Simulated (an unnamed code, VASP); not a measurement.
## Two plane-wave programs on ScAsS

```
Sc As S
1.0
     3.64254    0.00000    0.00606
     0.00000    3.96315    0.00000
    -1.63312    0.00000    8.74935
Sc As S
2 2 2
Direct
  0.89696 0.51704 0.78556
  0.10304 0.51704 0.21444
  0.33574 0.02233 0.70515
  0.66426 0.02233 0.29485
  0.00000 0.32021 0.50000
  0.50000 0.60059 0.00000
```

Change from the starting cell: the structure that the rattled cell fell into.

Alike in both runs: functional PBE; k mesh 10 × 10 × 4; occupations gaussian, width 0.01 eV; no spin polarisation.

The unnamed code relaxed the structure, and its values are those at the end. VASP's run is a single point on that final structure, the one shown.

|  | VASP | unnamed code |
| --- | --- | --- |
| version | VASP 6.6.1 | unnamed code |
| potentials or method | VASP PAW PBE potentials, release 64 (Sc_sv, As, S), cutoff 520 eV | scalar-relativistic, plane waves, PAW |
| valence electrons in the cell | 44 | 64 |

|  | VASP | unnamed code | unnamed code less VASP |
| --- | --- | --- | --- |
| gap on the k mesh at the Fermi level (eV) | 0.03 | 0.02 | -0.004 |
| least direct gap on the mesh (eV) | 0.03 | 0.02 | -0.004 |
| pressure (GPa) | 0.2 | 0.0 | -0.17 |
| rms of the force components (eV/Å) | 0.009 | 0.003 | -0.0054 |

VASP's potentials hold 44 valence electrons a cell and the unnamed code's 64, so a difference there can come from the potentials and not from the codes.

Run times:

- unnamed code: 9.3 min of wall time on 1 thread of an Intel Xeon at 2.5 GHz (Skylake/Cascade Lake), started by `dft run input.yaml --threads 1 --pin off --max-ram 2560MiB --backend cpu --events-out ev --progress --plain --runs-dir out`.

Each time is that of a single run on a host shared with other jobs, which can slow it. The unnamed code's time covers its whole relaxation, of 5 steps. The unnamed code was a development build.
